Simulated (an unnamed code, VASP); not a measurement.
**CaIr2S4: VASP beside the unnamed code**

```
Ca Ir S
1.0
    -3.42259    3.42259    2.98749
     3.42259   -3.42259    2.98749
     3.42259    3.42259   -2.98749
Ca Ir S
1 2 4
Direct
  0.00000 0.00000 0.00000
  0.75000 0.25000 0.50000
  0.25000 0.75000 0.50000
  0.27381 0.50000 0.77381
  0.50000 0.27381 0.77381
  0.50000 0.72619 0.22619
  0.72619 0.50000 0.22619
```

Change from the starting cell: species swapped into the BaP4Pd2 type (I4/mmm, No. 139).

Alike in both runs: task relaxation of cell and atoms; functional PBE; k mesh 3 × 3 × 3; occupations gaussian, width 0.15 eV; collinear spin.

```csv
,VASP,unnamed code
version,VASP 6.6.1,unnamed code
potentials or method,"VASP PAW PBE potentials, release 64 (Ca_sv, Ir, S), cutoff 600 eV","scalar-relativistic, plane waves, PAW"
valence electrons in the cell,52,68
```

```csv
,VASP,unnamed code,unnamed code less VASP
"gap on the k mesh at the Fermi level, each at its own relaxed structure (eV)",none,none,-
net moment per atom (μB),0.00,0.00,0.000
relaxed volume (Å³/atom),23.11,22.57,-0.538
relaxed cell length with the largest relative difference (Å),6.134,6.073,-0.0614
```

A gap of «none» marks a metal or a gap that the smearing closes. VASP's potentials hold 52 valence electrons a cell and the unnamed code's 68, so a difference there can come from the potentials and not from the codes. The unnamed code's warnings: seeded moment not kept.

The k mesh is coarse, so the values compare programs but aren't converged. Spin-orbit coupling is off throughout. Noted on VASP's run: the volume moved by over 15 %.

Time and hardware:

|  | VASP | unnamed code |
| --- | --- | --- |
| wall time | not given | 23 s |
| run on | 1 core | 1 thread |
| processor | Intel Xeon 6975P-C (Granite Rapids) | Intel Xeon 6975P-C (Granite Rapids) |
| launch command | `mpirun -np 1 vasp_std > vasp.out` | `dft run input.yaml --threads 1 --pin off --max-ram 2560MiB --backend cpu --events-out ev --progress --plain --runs-dir out` |

Each run was timed once on a host shared with other jobs, which can slow it. The unnamed code's time covers its whole relaxation, of 7 steps. The unnamed code was a development build.
